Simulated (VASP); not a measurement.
Crystal: KCl.

```
K Cl
1.0
     3.77081    0.00000    0.00000
     0.00000    3.77081    0.00000
     0.00000    0.00000    3.77081
K Cl
1 1
Direct
  0.00000 0.00000 0.00000
  0.50000 0.50000 0.50000
```

Base run:

```yaml
Program: VASP 6.6.1
Functional: r2SCAN
Potentials_or_basis: VASP PAW PBE potentials, release 64 (K_sv, Cl)
Cutoff: 550 eV
k_mesh: 6 × 6 × 6
Occupations: gaussian, width 0.01 eV
Spin: no spin polarisation
```

Its results: band gap on the k mesh 5.81 eV (least direct gap 6.03 eV); pressure 0.0 GPa.

Q: After a change of settings the same cell gave: band gap on the k mesh 4.93 eV (least direct gap 5.15 eV); pressure 2.5 GPa. Which change was it?
A. dispersion from none to D4
B. functional from r2SCAN to PBE; cutoff from 550 eV to 500 eV; k mesh from 6 × 6 × 6 to 2 × 2 × 2
C. occupations from gaussian, width 0.01 eV to fermi-dirac, width 0.5 eV

A: B.

Caveats: some runs use coarse meshes; the PAW data sets were made with another functional, which shifts forces and pressure a little (at least some runs).

Wall-clock times with 2 atoms in the input: PBE single point, 6.4 s; r2SCAN+D4 single point, 68 s; r2SCAN single point (3 runs), 59 to 72 s each. They ran on one MPI rank of AMD EPYC 7R13 (Zen 3). Launch command: `mpirun -np 1 vasp_std > vasp.out`. Each time covers all that its run computed. The hosts were shared with other jobs.
